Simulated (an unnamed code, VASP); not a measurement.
## Two plane-wave programs on Sn

The input INCAR:

```
ALGO     = Normal         # electronic algorithm
EDIFF    = 1E-7           # SCF threshold, eV
ENCUT    = 520            # plane-wave cutoff, eV
GGA      = PE             # functional
ISIF     = 2              # what is computed and relaxed
ISMEAR   = 1              # smearing method
LASPH    = True           # aspherical terms in the spheres
LCHARG   = False          # write CHGCAR
LREAL    = False          # projectors in reciprocal space
LWAVE    = False          # write WAVECAR
NBANDS   = 21             # bands
NELM     = 60             # most SCF steps
PREC     = Accurate       # precision mode
SIGMA    = 0.1            # smearing width, eV
```

KPOINTS

```
k-points
0
Gamma
  11 11 8
```

Contents of POSCAR:

```
Sn
1.0
   -2.9773321013      2.9790067394      1.6030901642
    2.9790067394     -2.9773321013      1.6030901642
    2.9770686044      2.9770686044     -1.6000204610
Sn
2
Direct
    0.0000231878      0.9999768122      0.0000000000
    0.7499768122      0.2500231878      0.5000000000
```

Input for the unnamed code:

```yaml
crystal:
  lattice:
    - [-2.9773321013, 2.9790067394, 1.6030901642]
    - [2.9790067394, -2.9773321013, 1.6030901642]
    - [2.9770686044, 2.9770686044, -1.600020461]
  atoms:
    - { symbol: Sn, position: [2.31878e-05, 0.9999768122, 0.0] }
    - { symbol: Sn, position: [0.7499768122, 0.2500231878, 0.5] }
hamiltonian:
  xc: pbe
  pseudopotentials:
    kind: paw
    paw:
      Sn: "pseudopotentials/Sn.paw"
basis:
  ecutwfc: 420
  fft_grid_basis: typed
kpoints:
  mp_grid: { grid: [11, 11, 8], shift: [0, 0, 0] }
magnetization:
  spin_polarized: false
scf:
  occupations: { method: methfessel_paxton, width: 0.1 }
  lower_state_search: "off"
output:
  stress: true
```

Alike in both runs: task single point; functional PBE; k mesh 11 × 11 × 8; occupations methfessel-paxton of order 1, width 0.1 eV; no spin polarisation.

|  | VASP | unnamed code |
| --- | --- | --- |
| version | VASP 6.6.1 | unnamed code |
| potentials or method | VASP PAW PBE potentials, release 64 (Sn_d) | plane waves (420 eV) with PAW, scalar-relativistic |
| plane-wave cutoff (eV) | 520 | 420 |
| valence electrons in the cell | 28 | 28 |

The unnamed code gave:

```
pressure (GPa)                                                : 0.0
traceless stress, the component that is largest in VASP (GPa) : -0.12
```

Task: Estimate VASP's values.

Result: Pressure (GPa): -0.1; traceless stress, the component that is largest in VASP (GPa): -0.13.

Cost of the runs:

|  | unnamed code | VASP |
| --- | --- | --- |
| wall time | 16 s | not given |
| run on | 1 thread | 1 core |
| processor | Intel Xeon Platinum 8259CL (Skylake/Cascade Lake) | Intel Xeon 8259CL |
| launch command | `dft run input.yaml --threads 1 --pin off --max-ram 3584MiB --backend cpu --events-out ev --progress --plain --runs-dir out` | `mpirun -np 1 vasp_std > vasp.out` |

Each run was timed once on a shared host, so it is rough. A time includes anything else that the run computed. The unnamed code was a development build. These times show the scale of the cost.
